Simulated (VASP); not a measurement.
Input of a VASP 6.6.1 run:

Contents of INCAR:

```
SYSTEM = MgO
ALGO     = Normal         ! electronic algorithm
EDIFF    = 1E-8           ! SCF threshold, eV
ENCUT    = 600            ! plane-wave cutoff, eV
GGA      = PE             ! functional
GGA_COMPAT= .False.      
IBRION   = 8              ! ionic algorithm
ISIF     = 2              ! what is computed and relaxed
ISMEAR   = 0              ! smearing method
LASPH    = .True.         ! aspherical terms in the spheres
LCHARG   = .False.        ! write CHGCAR
LREAL    = .False.        ! projectors in reciprocal space
LWAVE    = .False.        ! write WAVECAR
NELM     = 120            ! most SCF steps
NSW      = 1              ! ionic steps
PREC     = Accurate       ! precision mode
SIGMA    = 0.01           ! smearing width, eV
```

Contents of KPOINTS:

```
k-points
0
Gamma
  10 10 10
  0 0 0
```

File POSCAR:

```
MgO
1.0
    0.0000000000      2.1268522619      2.1268522619
    2.1268522619      0.0000000000      2.1268522619
    2.1268522619      2.1268522619      0.0000000000
Mg O
1 1
Direct
    0.0000000000      0.0000000000      0.0000000000
    0.5000000000      0.5000000000      0.5000000000
```

Potentials or basis: VASP PAW PBE potentials, release 64 (Mg, O).

Command:

```sh
$ cat potpaw_PBE.64/Mg/POTCAR potpaw_PBE.64/O/POTCAR > POTCAR
$ mpirun -np 1 vasp_std > vasp.out
```

**Question.** Predict the highest phonon frequency at Γ, LO-TO splitting left out.

**Answer.** 368 cm⁻¹.

Phonon frequencies in cm⁻¹ (negative: imaginary):
```tsv
q point	frequencies
(0.000, 0.000, 0.000)	0 0 0 368 368 368
```

Cost: the PBE phonon run behind this took 65 s of wall time on one MPI rank of Intel Xeon (Emerald Rapids). The host was shared, so the time is rough.
